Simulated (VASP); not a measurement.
# Ti2TeS (P6_3/mmc) in VASP: a series of runs

Ti2TeS is run at these levels: PBE; tasks: single point.

Program: VASP 6.6.1. These are calculated values, not measurements. Logs are shortened: lines on timing, memory, paths and dates and some standing lists are left out, and cuts for length are marked.

**1. The cell of the first run**

The structure is hexagonal, space group P6_3/mmc (No. 194). The conventional cell has a = 3.719 Å, b = 3.719 Å, c = 12.259 Å, α = 90.00°, β = 90.00°, γ = 120.00°. Within 3.2 Å of Ti (site symmetry 3m) lie 3 S at 2.42 Å and 3 Te at 2.90 Å and 3 Ti at 3.09 Å. Within 3.8 Å of Te (site symmetry -6m2) lie 6 Ti at 2.90 Å and 6 Te at 3.72 Å and 6 S at 3.74 Å. Within 3.2 Å of S (site symmetry -3m) lie 6 Ti at 2.42 Å.

**2. Single point, PBE**

File INCAR:

```
SYSTEM = Ti2TeS
PREC = Accurate ; ENCUT = 500
EDIFF = 1E-6 ; ISMEAR = 0
SIGMA = 0.1 ; LREAL = .FALSE.
LASPH = .TRUE. ; NELM = 120
ALGO = Normal ; ISIF = 2
LWAVE = .FALSE. ; LCHARG = .FALSE.
GGA = PE ; NBANDS = 46
GGA_COMPAT = .FALSE.
```

File KPOINTS:

```
Automatic mesh
0
G
  12 12 4
  0 0 0
```

File POSCAR:

```
Ti2TeS
1.0
    3.7194353975      0.0000000000      0.0000000000
   -1.8597176988      3.2211255420      0.0000000000
    0.0000000000      0.0000000000     12.2586988313
Ti Te S
4 2 2
Direct
    0.6666666667      0.3333333333      0.9092852314
    0.3333333333      0.6666666667      0.0907147686
    0.6666666667      0.3333333333      0.5907147686
    0.3333333333      0.6666666667      0.4092852314
    0.6666666667      0.3333333333      0.2500000000
    0.3333333333      0.6666666667      0.7500000000
    0.0000000000      0.0000000000      0.0000000000
    0.0000000000      0.0000000000      0.5000000000
```

Potentials or basis: VASP PAW PBE potentials, release 64 (Ti_sv, Te, S).

Launch:

```
cat potpaw_PBE.64/Ti_sv/POTCAR potpaw_PBE.64/Te/POTCAR potpaw_PBE.64/S/POTCAR > POTCAR
mpirun -np 1 vasp_std > vasp.out
```

OUTCAR:

```text
SYSTEM = Ti2TeS
   PREC = Accurate
   ENCUT = 500
   EDIFF = 1E-6
   ISMEAR = 0
   LREAL = .FALSE.
   LASPH = .TRUE.
   NELM = 120
   ISIF = 2
   GGA = PE

 ion  position               nearest neighbor table
   1  0.667  0.333  0.909-   7 2.42   7 2.42   7 2.42   6 2.90   6 2.90   6 2.90
   2  0.333  0.667  0.091-   7 2.42   7 2.42   7 2.42   5 2.90   5 2.90   5 2.90
   3  0.667  0.333  0.591-   8 2.42   8 2.42   8 2.42   6 2.90   6 2.90   6 2.90
   4  0.333  0.667  0.409-   8 2.42   8 2.42   8 2.42   5 2.90   5 2.90   5 2.90
   5  0.667  0.333  0.250-   2 2.90   4 2.90   2 2.90   4 2.90   2 2.90   4 2.90
   6  0.333  0.667  0.750-   1 2.90   3 2.90   1 2.90   3 2.90   1 2.90   3 2.90
   7  0.000  0.000  0.000-   1 2.42   2 2.42   1 2.42   2 2.42   1 2.42   2 2.42
   8  0.000  0.000  0.500-   3 2.42   4 2.42   3 2.42   4 2.42   3 2.42   4 2.42

  LATTYP: Found a hexagonal cell.
 ALAT       =     3.7194353975
 C/A-ratio  =     3.2958493753

  Lattice vectors:

 A1 = (   3.7194353975,   0.0000000000,   0.0000000000)
 A2 = (  -1.8597176988,   3.2211255420,   0.0000000000)
 A3 = (   0.0000000000,   0.0000000000,  12.2586988313)

Analysis of symmetry for initial positions (statically):
=====================================================================
 Subroutine PRICEL returns:
 Original cell was already a primitive cell.

 Routine SETGRP: Setting up the symmetry group for a
 hexagonal supercell.

 Subroutine GETGRP returns: Found 24 space group operations
 (whereof 12 operations were pure point group operations)
 out of a pool of 24 trial point group operations.

The static configuration has the point symmetry D_3d.
 The point group associated with its full space group is D_6h.

Analysis of symmetry for dynamics (positions and initial velocities):
=====================================================================
 Subroutine PRICEL returns:
 Original cell was already a primitive cell.

 Routine SETGRP: Setting up the symmetry group for a
 hexagonal supercell.

 Subroutine GETGRP returns: Found 24 space group operations
 (whereof 12 operations were pure point group operations)
 out of a pool of 24 trial point group operations.

The dynamic configuration has the point symmetry D_3d.
 The point group associated with its full space group is D_6h.

 Subroutine INISYM returns: Found 24 space group operations
 (whereof 12 operations are pure point group operations),
 and found     1 'primitive' translations

----------------------------------------------------------------------------------------

                                     Primitive cell

  volume of cell :     146.8686

  direct lattice vectors                    reciprocal lattice vectors
     3.719435397  0.000000000  0.000000000     0.268858010  0.155225245  0.000000000
    -1.859717699  3.221125542  0.000000000     0.000000000  0.310450489  0.000000000
     0.000000000  0.000000000 12.258698831     0.000000000  0.000000000  0.081574726

  length of vectors
     3.719435397  3.719435398 12.258698831     0.310450489  0.310450489  0.081574726

  position of ions in fractional coordinates (direct lattice)
     0.666666667  0.333333333  0.909285231
     0.333333333  0.666666667  0.090714769
     0.666666667  0.333333333  0.590714769
     0.333333333  0.666666667  0.409285231
     0.666666667  0.333333333  0.250000000
     0.333333333  0.666666667  0.750000000
     0.000000000  0.000000000  0.000000000
     0.000000000  0.000000000  0.500000000

  ion indices of the primitive-cell ions
   primitive index   ion index
                 1           1
                 2           2
                 3           3
                 4           4
                 5           5
                 6           6
                 7           7
                 8           8

----------------------------------------------------------------------------------------

 KPOINTS: Automatic mesh

Automatic generation of k-mesh.
 Grid dimensions read from file:
 generate k-points for:   12   12    4

 Generating k-lattice:

  Cartesian coordinates                     Fractional coordinates (reciprocal lattice)
     0.022404834  0.012935437  0.000000000     0.083333333  0.000000000  0.000000000
     0.000000000  0.025870874  0.000000000     0.000000000  0.083333333  0.000000000
     0.000000000  0.000000000  0.020393682     0.000000000  0.000000000  0.250000000

  Length of vectors
     0.025870874  0.025870874  0.020393682

  Shift w.r.t. Gamma in fractional coordinates (k-lattice)
     0.000000000  0.000000000  0.000000000

 Subroutine IBZKPT returns following result:
 ===========================================

 Found     57 irreducible k-points:

 Following reciprocal coordinates:
            Coordinates               Weight
  0.000000  0.000000  0.000000      1.000000
  0.083333  0.000000  0.000000      6.000000
  0.166667  0.000000  0.000000      6.000000
  0.250000  0.000000  0.000000      6.000000
  0.333333  0.000000  0.000000      6.000000
  0.416667  0.000000  0.000000      6.000000
[... 16 lines left out ...]
  0.250000  0.000000  0.250000     12.000000
  0.333333  0.000000  0.250000     12.000000
 [... further k-points ...]
   k-points           NKPTS =     57   k-points in BZ     NKDIM =     57   number of bands    NBANDS=     46
   number of dos      NEDOS =    301   number of ions     NIONS =      8
   total plane-waves  NPLWV =  70560
   dimension x,y,z NGX =    28 NGY =   28 NGZ =   90
   dimension x,y,z NGXF=    56 NGYF=   56 NGZF=  180
   ions per type =               4   2   2
   NGX,Y,Z   is equivalent  to a cutoff of  12.52, 12.52, 12.21 a.u.
   NGXF,Y,Z  is equivalent  to a cutoff of  25.03, 25.03, 24.41 a.u.
 SYSTEM =  Ti2TeS
   PREC   = accura    normal or accurate (medium, high low for compatibility)
   ISTART =      0    job   : 0-new  1-cont  2-samecut
   ICHARG =      2    charge: 1-file 2-atom 10-const
   ISPIN  =      1    spin polarized calculation?
   LNONCOLLINEAR =      F non collinear calculations
   LSORBIT =      F    spin-orbit coupling
   LASPH  =      T    aspherical Exc in radial PAW
   ENCUT  =  500.0 eV  36.75 Ry    6.06 a.u.   6.78  6.78 22.35*2*pi/ulx,y,z
   NELM   =    120;   NELMIN=  2; NELMDL= -5     # of ELM steps
   EDIFF  = 0.1E-05   stopping-criterion for ELM
   LREAL  =      F    real-space projection
   EDIFFG = 0.1E-04   stopping-criterion for IOM
   NSW    =      0    number of steps for IOM
   IBRION =     -1    ionic relax: 0-MD 1-quasi-New 2-CG
   NFREE  =      0    steps in history (QN), initial steepest desc. (CG)
   ISIF   =      2    stress and relaxation
   ISYM   =      2    0-nonsym 1-usesym 2-fastsym
   POTIM  = 0.5000    time-step for ionic-motion
   TEBEG  =    0.0;   TEEND  =   0.0 temperature during run
   PSTRESS=    0.0 pullay stress
   NELECT =      72.0000    total number of electrons
   NUPDOWN=      -1.0000    fix difference up-down
   EMIN   =  10.00;   EMAX   =-10.00  energy-range for DOS
   EFERMI =   0.00;   METHOD = LEGACY
   ISMEAR =     0;   SIGMA  =   0.10  broadening in eV -4-tet -1-fermi 0-gaus
   EFERMI_NEDOS =   21; number of points for ismear=-14 and -15
   IALGO  =     38    algorithm
   IMIX   =      4    mixing-type and parameters
     AMIX     =   0.40;   BMIX     =  1.00
     AMIX_MAG =   1.60;   BMIX_MAG =  1.00
  volume/ion in A,a.u.               =      18.36       123.89
  Fermi-wavevector in a.u.,A,eV,Ry     =   1.290851  2.439354 22.671324  1.666295
  Thomas-Fermi vector in A             =   2.422657
   LORBIT       =      0    0 simple, 1 ext, 2 COOP (PROOUT), +10 PAW based schemes
   GGA     = PE    functional components
   LHFCALC =     F    Hartree Fock is set to
   AEXX    =    0.0000 exact exchange contribution
   IVDW    =     0    specifies the selected vdW correction
   LEPSILON=     F    determine dielectric tensor
   LRPA    =     F    only Hartree local field effects (RPA)
 non-spin polarized calculation
 Gauss-broadening in eV      SIGMA  =   0.10
  energy-cutoff  :      500.00
  volume of cell :      146.87
 maximum number of plane-waves:      3756
 NGX is ok and might be reduce to    28
   NGX = 13   NGY = 13   NGZ = 45

 number of electron      71.9999987 magnetization

 Free energy of the ion-electron system (eV)
  ---------------------------------------------------
  ext. energy  EPLUGINS =         0.00000000
  ---------------------------------------------------
  free energy    TOTEN  =       -53.80987340 eV

  energy without entropy =      -53.77362481  energy(sigma->0) =      -53.79174910

 E-fermi :   9.9379     XC(G=0): -11.1240

 val. band max:        9.9303808235   @ k =   0.0833   0.0000   0.5000
 cond. band min:       9.9436457684   @ k =   0.1667   0.0000   0.5000
 fundamental gap:      0.0132649449
 Fermi energy:         9.9379177154

 k-point     1 :       0.0000    0.0000    0.0000
  band No.  band energies     occupation
      1     -47.6759      2.00000
      2     -47.6754      2.00000
      3     -47.6432      2.00000
      4     -47.6427      2.00000
      5     -24.0962      2.00000
      6     -24.0846      2.00000
[... 38 lines left out ...]
     45      11.0103      0.00000
     46      11.0542      0.00000

 k-point     2 :       0.0833    0.0000    0.0000
  band No.  band energies     occupation
      1     -47.6751      2.00000
      2     -47.6746      2.00000
      3     -47.6434      2.00000
      4     -47.6429      2.00000
      5     -24.0948      2.00000
      6     -24.0835      2.00000
[... 38 lines left out ...]
     45      11.0485      0.00000
     46      11.2859      0.00000

 k-point     3 :       0.1667    0.0000    0.0000
  band No.  band energies     occupation
      1     -47.6729      2.00000
      2     -47.6724      2.00000
      3     -47.6441      2.00000
      4     -47.6436      2.00000
      5     -24.0911      2.00000
      6     -24.0807      2.00000
[... 38 lines left out ...]
     45      11.1311      0.00000
     46      11.3743      0.00000

 k-point     4 :       0.2500    0.0000    0.0000
  band No.  band energies     occupation
      1     -47.6696      2.00000
      2     -47.6691      2.00000
      3     -47.6453      2.00000
      4     -47.6449      2.00000
      5     -24.0866      2.00000
      6     -24.0775      2.00000
[... 920 lines left out ...]
     45      11.2155      0.00000
     46      11.4383      0.00000

 k-point    23 :       0.2500    0.0000    0.2500
  band No.  band energies     occupation
      1     -47.6696      2.00000
      2     -47.6692      2.00000
      3     -47.6453      2.00000
      4     -47.6449      2.00000
      5     -24.0853      2.00000
      6     -24.0789      2.00000
[... 38 lines left out ...]
     45      11.3826      0.00000
     46      11.5620      0.00000

 k-point    24 :       0.3333    0.0000    0.2500
  band No.  band energies     occupation
      1     -47.6658      2.00000
      2     -47.6654      2.00000
      3     -47.6470      2.00000
      4     -47.6467      2.00000
      5     -24.0814      2.00000
      6     -24.0761      2.00000
[... 38 lines left out ...]
     45      11.3225      0.00000
     46      11.6879      0.00000

 [... further k-points ...]
[... 5 lines left out ...]
  --------------------------------------------------------------------------------------
  -------------------------------------------------------------------------------------
  Total        0.0604454      0.0604454      0.0249506     -0.0000000      0.0000000      0.0000000
  in kB        0.6593936      0.6593936      0.2721836     -0.0000000      0.0000000      0.0000000
  external PRESSURE =       0.5303236 kB  Pullay stress =       0.0000000 kB

 VOLUME and BASIS-vectors are now :
 -----------------------------------------------------------------------------
  energy-cutoff  :      500.00
  volume of cell :      146.87
      direct lattice vectors                 reciprocal lattice vectors
     3.719435397  0.000000000  0.000000000     0.268858010  0.155225245  0.000000000
    -1.859717699  3.221125542  0.000000000     0.000000000  0.310450489  0.000000000
     0.000000000  0.000000000 12.258698831     0.000000000  0.000000000  0.081574726

 POSITION                                       TOTAL-FORCE (eV/Angst)
 -----------------------------------------------------------------------------------
      1.85972      1.07371     11.14665         0.000000     -0.000000     -0.013560
     -0.00000      2.14742      1.11205        -0.000000      0.000000      0.013560
      1.85972      1.07371      7.24139         0.000000     -0.000000      0.013560
     -0.00000      2.14742      5.01730         0.000000     -0.000000     -0.013560
      1.85972      1.07371      3.06467         0.000000     -0.000000      0.000000
     -0.00000      2.14742      9.19402        -0.000000      0.000000      0.000000
      0.00000      0.00000      0.00000        -0.000000     -0.000000      0.000000
      0.00000      0.00000      6.12935        -0.000000     -0.000000      0.000000
 -----------------------------------------------------------------------------------
    total drift:                               -0.000000      0.000000     -0.000000

  FREE ENERGIE OF THE ION-ELECTRON SYSTEM (eV)
  ---------------------------------------------------
  free  energy   TOTEN  =       -53.8098733998 eV

  energy  without entropy=      -53.7736248091  energy(sigma->0) =      -53.79174910
```

Run time: 9.7 min. Hardware: 1 thread of Oxide Virtual Turin-like, shared host; peak memory 0.41 GiB.

Results:

| Property | Result |
| --- | --- |
| Free energy | -53.8099 eV |
| Pressure | 0.1 GPa |
| Largest force | 0.014 eV/Å |
| Band gap on the k mesh | zero (bands 36 and 37 overlap by 0.59 eV) |

Forces in eV/Å, atoms in the order of the input:
```
Ti   0.000  0.000 -0.014
Ti   0.000  0.000  0.014
Ti   0.000  0.000  0.014
Ti   0.000  0.000 -0.014
Te   0.000  0.000  0.000
Te   0.000  0.000  0.000
S    0.000  0.000  0.000
S    0.000  0.000  0.000
```

Caveat: spin-orbit coupling is left out, which moves the levels of the heavy elements.

**3. Single point, PBE**

File INCAR:

```
  PREC = Accurate
  ENCUT = 500
  EDIFF = 1E-6
  ISMEAR = 0
  SIGMA = 0.1
  LREAL = False
  LASPH = True
  NELM = 120
  ALGO = Normal
  ISIF = 2
  LWAVE = False
  LCHARG = False
  GGA = PE
  NBANDS = 46
  GGA_COMPAT = False
```

File KPOINTS:

```
regular mesh
0
Gamma
  12 12 4
```

File POSCAR:

```
Ti2TeS
1.0
    3.7190347596      0.0000000000      0.0000000000
   -1.8595173798      3.2207785793      0.0000000000
    0.0000000000      0.0000000000     12.2603649823
Ti Te S
4 2 2
Direct
    0.6666666667      0.3333333333      0.9092694920
    0.3333333333      0.6666666667      0.0907305080
    0.6666666667      0.3333333333      0.5907305080
    0.3333333333      0.6666666667      0.4092694920
    0.6666666667      0.3333333333      0.2500000000
    0.3333333333      0.6666666667      0.7500000000
    0.0000000000      0.0000000000      0.0000000000
    0.0000000000      0.0000000000      0.5000000000
```

Potentials or basis: VASP PAW PBE potentials, release 64 (Ti_sv, Te, S).

Launch:

```
cat potpaw_PBE.64/Ti_sv/POTCAR potpaw_PBE.64/Te/POTCAR potpaw_PBE.64/S/POTCAR > POTCAR
mpirun -np 1 vasp_std > vasp.out
```

OUTCAR:

```text
PREC = Accurate
   ENCUT = 500
   EDIFF = 1E-6
   ISMEAR = 0
   LREAL = False
   LASPH = True
   NELM = 120
   ISIF = 2
   GGA = PE

 ion  position               nearest neighbor table
   1  0.667  0.333  0.909-   7 2.42   7 2.42   7 2.42   6 2.90   6 2.90   6 2.90
   2  0.333  0.667  0.091-   7 2.42   7 2.42   7 2.42   5 2.90   5 2.90   5 2.90
   3  0.667  0.333  0.591-   8 2.42   8 2.42   8 2.42   6 2.90   6 2.90   6 2.90
   4  0.333  0.667  0.409-   8 2.42   8 2.42   8 2.42   5 2.90   5 2.90   5 2.90
[... 1395 lines left out ...]
  Total        0.0692680      0.0692680      0.0219566      0.0000000      0.0000000      0.0000000
  in kB        0.7556992      0.7556992      0.2395422      0.0000000      0.0000000      0.0000000
  external PRESSURE =       0.5836469 kB  Pullay stress =       0.0000000 kB

 VOLUME and BASIS-vectors are now :
 -----------------------------------------------------------------------------
  energy-cutoff  :      500.00
  volume of cell :      146.86
      direct lattice vectors                 reciprocal lattice vectors
     3.719034760  0.000000000  0.000000000     0.268886973  0.155241966  0.000000000
    -1.859517380  3.220778579  0.000000000     0.000000000  0.310483933  0.000000000
     0.000000000  0.000000000 12.260364982     0.000000000  0.000000000  0.081563640

 POSITION                                       TOTAL-FORCE (eV/Angst)
 -----------------------------------------------------------------------------------
      1.85952      1.07359     11.14798         0.000000     -0.000000     -0.012956
     -0.00000      2.14719      1.11239         0.000000      0.000000      0.012956
      1.85952      1.07359      7.24257        -0.000000     -0.000000      0.012956
     -0.00000      2.14719      5.01779         0.000000     -0.000000     -0.012956
      1.85952      1.07359      3.06509        -0.000000     -0.000000      0.000000
     -0.00000      2.14719      9.19527        -0.000000      0.000000      0.000000
      0.00000      0.00000      0.00000        -0.000000     -0.000000      0.000000
      0.00000      0.00000      6.13018        -0.000000     -0.000000      0.000000
 -----------------------------------------------------------------------------------
    total drift:                               -0.000001      0.000000     -0.000000

  FREE ENERGIE OF THE ION-ELECTRON SYSTEM (eV)
  ---------------------------------------------------
  free  energy   TOTEN  =       -53.8098648773 eV

  energy  without entropy=      -53.7735989149  energy(sigma->0) =      -53.79173190
```

OSZICAR:

```text
N       E                     dE             d eps       ncg     rms          rms(c)
DAV:   1     0.897931469798E+03    0.89793E+03   -0.33437E+04  5244   0.166E+03
DAV:   2     0.736665588654E+02   -0.82426E+03   -0.80364E+03  5250   0.516E+02
DAV:   3    -0.460890941510E+02   -0.11976E+03   -0.11716E+03  7890   0.171E+02
DAV:   4    -0.589277662889E+02   -0.12839E+02   -0.12708E+02  7888   0.501E+01
DAV:   5    -0.598295627558E+02   -0.90180E+00   -0.89864E+00  8088   0.124E+01    0.229E+01
DAV:   6    -0.540529376256E+02    0.57766E+01   -0.47611E+01  7490   0.399E+01    0.895E+00
DAV:   7    -0.538463618742E+02    0.20658E+00   -0.56684E+00  7188   0.136E+01    0.557E+00
DAV:   8    -0.538055982940E+02    0.40764E-01   -0.46979E-01  7924   0.369E+00    0.107E+00
DAV:   9    -0.538083008936E+02   -0.27026E-02   -0.41600E-02  7500   0.108E+00    0.630E-01
DAV:  10    -0.538094641009E+02   -0.11632E-02   -0.42656E-03  8036   0.414E-01    0.290E-01
DAV:  11    -0.538098672020E+02   -0.40310E-03   -0.73518E-04  6776   0.152E-01    0.456E-02
DAV:  12    -0.538098613844E+02    0.58177E-05   -0.11694E-04  7574   0.463E-02    0.149E-02
DAV:  13    -0.538098647605E+02   -0.33761E-05   -0.89138E-06  6906   0.181E-02    0.376E-03
DAV:  14    -0.538098648773E+02   -0.11678E-06   -0.52586E-07  4144   0.451E-03
   1 F= -.53809865E+02 E0= -.53791732E+02  d E =-.362660E-01
```

Wall time 9.5 min (1 thread of Oxide Virtual Turin-like, shared host); peak memory 0.42 GiB.

What came out:

| Item | Value |
| --- | --- |
| Free energy | -53.8099 eV |
| Pressure | 0.1 GPa |
| Largest force | 0.013 eV/Å |
| Band gap on the k mesh | zero (bands 36 and 37 overlap by 0.59 eV) |

Forces in eV/Å, atoms in the order of the input:
```
Ti   0.000  0.000 -0.013
Ti   0.000  0.000  0.013
Ti   0.000  0.000  0.013
Ti   0.000  0.000 -0.013
Te   0.000  0.000  0.000
Te   0.000  0.000  0.000
S    0.000  0.000  0.000
S    0.000  0.000  0.000
```

Levels at points of the mesh, in eV from the Fermi level:
```
           k point  band 34  band 35  band 36  band 37  band 38  band 39
(0.00, 0.00, 0.00)    -1.15    -0.66    -0.66    -0.25    -0.19    -0.19
(0.50, 0.00, 0.00)    -1.90     0.19     0.29     0.44     0.56     0.57
(0.00, 0.00, 0.50)    -1.15    -1.15    -1.15    -0.03    -0.03     0.77
(0.50, 0.00, 0.50)    -2.14     0.24     0.24     0.50     0.50     0.57
```

Caveat: spin-orbit coupling is left out, which moves the levels of the heavy elements.
